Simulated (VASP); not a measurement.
Here is a VASP 6.6.1 calculation.

Contents of INCAR:

```
SYSTEM = Hf2N
PREC = Accurate
ENCUT = 600
EDIFF = 1E-7
ISMEAR = 0
SIGMA = 0.1
LREAL = .False.
LASPH = .True.
NELM = 120
ALGO = Normal
ISIF = 3
LWAVE = .False.
LCHARG = .False.
GGA = PE
IBRION = 2
NSW = 90
EDIFFG = -0.04
GGA_COMPAT = .False.
NELMIN = 4
```

KPOINTS

```
Automatic mesh
0
Gamma
  9 9 2
  0 0 0
```

The input POSCAR:

```
Hf2N
1.0
    2.5896622900      0.0000000000      0.0000000000
   -1.2948311400      2.2427133300      0.0000000000
    0.0000000000      0.0000000000     11.3783144300
Hf N
2 1
Direct
    0.0000000000      0.0000000000      0.6054215400
    0.0000000000      0.0000000000      0.3945784600
    0.6666666700      0.3333333300      0.5000000000
```

Potentials or basis: VASP PAW PBE potentials, release 64 (Hf_pv, N).

Launch:

```console
$ cat potpaw_PBE.64/Hf_pv/POTCAR potpaw_PBE.64/N/POTCAR > POTCAR
$ mpirun -np 1 vasp_std > vasp.out
```

(1) Predict the space group after relaxing (to 0.1 Å).

(2) Predict the relaxed cell.

(3) What does it give for the band gap on the k mesh?

Answers

(1) P-6m2 (No. 187).

(2) a = 3.048 Å, b = 3.048 Å, c = 11.279 Å, α = 90.00°, β = 90.00°, γ = 120.00°.

(3) zero (an odd number of electrons rules out a gap without spin polarisation).

Caveat: there is no dipole correction, which matters where the two faces differ; the relaxation moved the vacuum too, so the length across it says nothing of the material; spin-orbit coupling is left out, which moves the levels of the heavy elements.

Timing: the PBE cell relaxation behind this (3 atoms in its input) needed 8.9 min of wall time on one MPI rank of Intel Xeon 8481C. The host was shared with other jobs.
